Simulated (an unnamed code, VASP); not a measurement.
**Two plane-wave programs on Si2Ni**

Contents of INCAR:

```
  PREC = Accurate
  ENCUT = 520
  EDIFF = 1E-6
  ISMEAR = 0
  SIGMA = 0.15
  LREAL = False
  LASPH = True
  NELM = 60
  ALGO = Normal
  ISIF = 2
  LWAVE = False
  LCHARG = False
  GGA = CA
  NBANDS = 16
```

File KPOINTS:

```
regular mesh
0
Gamma
  14 14 14
```

POSCAR

```
Si2Ni
1.0
    0.0000000000      2.7279671969      2.7279671969
    2.7279671969      0.0000000000      2.7279671969
    2.7279671969      2.7279671969      0.0000000000
Si Ni
2 1
Direct
    0.2500000000      0.2500000000      0.2500000000
    0.7500000000      0.7500000000      0.7500000000
    0.0000000000      0.0000000000      0.0000000000
```

Input for the unnamed code:

```yaml
crystal:
  lattice:
    - [0.0, 2.7279671969, 2.7279671969]
    - [2.7279671969, 0.0, 2.7279671969]
    - [2.7279671969, 2.7279671969, 0.0]
  atoms:
    - { symbol: Si, position: [0.25, 0.25, 0.25] }
    - { symbol: Si, position: [0.75, 0.75, 0.75] }
    - { symbol: Ni, position: [0.0, 0.0, 0.0] }
basis:
  ecutwfc: 520.0
kpoints:
  mp_grid: { grid: [14, 14, 14] }
hamiltonian:
  xc: lda
  pseudopotentials: { kind: paw, paw: { folder: soft_1 } }
scf:
  occupations: { method: gaussian, width: 0.15 }
  lower_state_search: "off"
output:
  forces: true
  stress: true
  eigenvalues: true
```

Alike in both runs: task single point; functional LDA; k mesh 14 × 14 × 14; occupations gaussian, width 0.15 eV; no spin polarisation.

|  | VASP | unnamed code |
| --- | --- | --- |
| version | VASP 6.6.1 | unnamed code |
| potentials or method | VASP PAW LDA potentials, release 64 (Si, Ni), cutoff 520 eV | scalar-relativistic, plane waves, PAW |
| valence electrons in the cell | 18 | 26 |

The unnamed code gave:

| Property | Result |
| --- | --- |
| gap on the k mesh at the Fermi level (eV) | none |
| pressure (GPa) | -8.6 |

Estimate VASP's values.

gap on the k mesh at the Fermi level (eV): none; pressure (GPa): -8.4.

LDA's correlation is that of Perdew and Zunger in VASP and of Perdew and Wang (1992) in the unnamed code. A gap of «none» marks a metal or a gap that the smearing closes. VASP's potentials hold 18 valence electrons a cell and the unnamed code's 26, so a difference there can come from the potentials and not from the codes.

Time and hardware:

|  | unnamed code | VASP |
| --- | --- | --- |
| wall time | 6.2 s | not given |
| run on | 2 threads | 1 core |
| processor | Arm Neoverse N1 | AMD EPYC 7R13 |
| launch command | `dft run input.yaml --threads 2 --pin off --max-ram 4096MiB --backend cpu --events-out ev --progress --plain --runs-dir out` | `mpirun -np 1 vasp_std > vasp.out` |

Each run was timed once on a host shared with other jobs, which can slow it. A time includes anything else that the run computed. The unnamed code was a development build.
